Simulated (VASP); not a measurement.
# CoSi (NiAs type): single point with PBE

Crystal: CoSi (NiAs type).

```
Co Si
1.0
     3.21211    0.00000    0.00000
    -1.60605    2.78177    0.00000
     0.00000    0.00000    4.89623
Co Si
2 2
Direct
  0.00000 0.00000 0.00000
  0.00000 0.00000 0.50000
  0.33333 0.66667 0.25000
  0.66667 0.33333 0.75000
```

```json
{
  "Program": "VASP 6.6.1",
  "Task": "single point",
  "Functional": "PBE",
  "Potentials or basis": "VASP PAW PBE potentials, release 64 (Co, Si)",
  "Cutoff": "520 eV",
  "k mesh": "12 × 12 × 7",
  "Occupations": "fermi-dirac, width 0.08 eV",
  "Spin": "no spin polarisation",
  "Dipole correction": "no",
  "Further INCAR settings": "ALGO = Normal; EDIFF = 1e-06; NBANDS = 21"
}
```

- Pressure: 29.8 GPa
- Band gap on the k mesh: zero (bands 13 and 14 overlap by 3.07 eV)

Stress tensor (GPa, compression positive):
```
29.75  0.00  0.00
 0.00 29.75  0.00
 0.00  0.00 29.99
```

Levels at points of the mesh, in eV from the Fermi level:
```tsv
k point	band 9	band 10	band 11	band 12	band 13	band 14	band 15	band 16	band 17	band 18
(0.00, 0.00, 0.00)	-2.22	-2.22	-0.77	-0.77	1.27	4.16	4.16	6.50	6.96	7.09
(0.50, 0.00, 0.00)	-1.30	-1.28	-1.24	-1.03	-0.73	-0.53	-0.20	3.30	3.40	6.73
```

Wall time 18 s on 1 thread of Intel(R) Xeon(R) 6975P-C (Granite Rapids), on a shared host, peak memory 0.19 GiB.

Caveat: the cell stands under pressure; the run has no spin polarisation. Spin polarisation is off, so any magnetic state and its effect on volume and gap are missing.
